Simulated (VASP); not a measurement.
# Si30Ge (a cell with a defect): single point with PBE

Si30Ge (a cell with a defect):

```
Si Ge
1.0
    -5.46973    5.46973    5.46973
     5.46973   -5.46973    5.46973
     5.46973    5.46973   -5.46973
Si Ge
30 1
Direct
  0.01202 0.02227 0.25772
  0.96196 0.22642 0.96299
  0.03886 0.50005 0.74833
  0.99284 0.75070 0.51264
  0.25556 0.02348 0.01229
  0.25957 0.24723 0.74203
  0.23567 0.77353 0.23675
  0.48970 0.97785 0.73544
  0.58388 0.34075 0.58457
  0.44140 0.49996 0.26400
  0.51223 0.75274 0.99472
  0.73205 0.97660 0.48886
  0.74224 0.24937 0.26205
  0.74350 0.50008 0.03672
  0.74344 0.65946 0.74412
  0.99420 0.99917 0.49603
  0.98559 0.25256 0.22801
  0.97760 0.50010 0.98111
  0.01992 0.74808 0.76890
  0.28801 0.06527 0.28830
  0.22885 0.25511 0.98703
  0.28963 0.49995 0.72224
  0.23304 0.74741 0.47558
  0.49517 0.00096 0.99692
  0.51828 0.25112 0.77098
  0.47382 0.74484 0.23195
  0.72249 0.93454 0.72290
  0.77184 0.25208 0.52098
  0.71751 0.50001 0.28903
  0.76720 0.74908 0.02002
  0.27418 0.49996 0.43742
```

| Property | Result |
| --- | --- |
| Program | VASP 6.6.1 |
| Task | single point |
| Functional | PBE |
| Potentials or basis | VASP PAW PBE potentials, release 64 (Si, Ge_d) |
| Cutoff | 410 eV |
| k mesh | 1 × 1 × 1 |
| Occupations | fermi-dirac, width 0.01 eV |
| Spin | collinear spin |
| Fixed moment | 1 μB |
| Dipole correction | no |
| Charge | -1 |
| Further INCAR settings | LREAL = Auto; ALGO = Normal; EDIFF = 1e-06; NBANDS = 92; NELECT = 135.0 |

```yaml
Largest_force: 0.027 eV/Å
Net_moment: 1.00 μB per cell
Site_moments: Si +0.01, +0.00, +0.05, -0.00, +0.04, +0.02, +0.03 (each value once); Ge +0.02 μB
Valence_electrons_inside_the_program's_atomic_spheres: Si 1.66, 1.65, 1.61, 1.60, 1.67, 1.63, 1.64 (each value once); Ge 12.32
```

Forces in eV/Å, atoms in the order of the input:
```
Si  -0.005 -0.005  0.001
Si   0.000  0.008 -0.003
Si   0.002  0.007 -0.001
Si  -0.004 -0.011  0.006
Si   0.000 -0.003 -0.001
Si   0.007 -0.004  0.002
Si   0.000  0.007  0.001
Si  -0.001  0.000  0.005
Si  -0.021  0.002 -0.010
Si  -0.018  0.003  0.019
Si  -0.002 -0.003 -0.004
Si   0.001 -0.002 -0.001
Si  -0.008 -0.010  0.005
Si  -0.001  0.004  0.002
Si   0.010 -0.003  0.018
Si   0.000  0.013  0.001
Si   0.006 -0.009 -0.018
Si  -0.002  0.007  0.001
Si  -0.012 -0.006 -0.007
Si   0.001  0.002 -0.005
Si  -0.004  0.004  0.007
Si   0.010 -0.007 -0.010
Si   0.016 -0.012 -0.004
Si   0.002  0.011 -0.003
Si   0.003 -0.007 -0.007
Si  -0.005  0.001  0.005
Si   0.003  0.005  0.004
Si   0.007 -0.008  0.011
Si  -0.001  0.015 -0.003
Si   0.006 -0.005 -0.004
Ge   0.009  0.006 -0.006
```

Wall time 3.5 min on 1 thread of Intel Xeon 8481C, on a shared host, peak memory 0.73 GiB.

Caveat: the k points lie up to 0.81 Å⁻¹ apart, too coarse for converged energies, forces and pressures; the cell carries a net charge on a neutralising background, which shifts energy and pressure; the total moment is fixed, so each spin has its own Fermi level and the state may be an excited one.
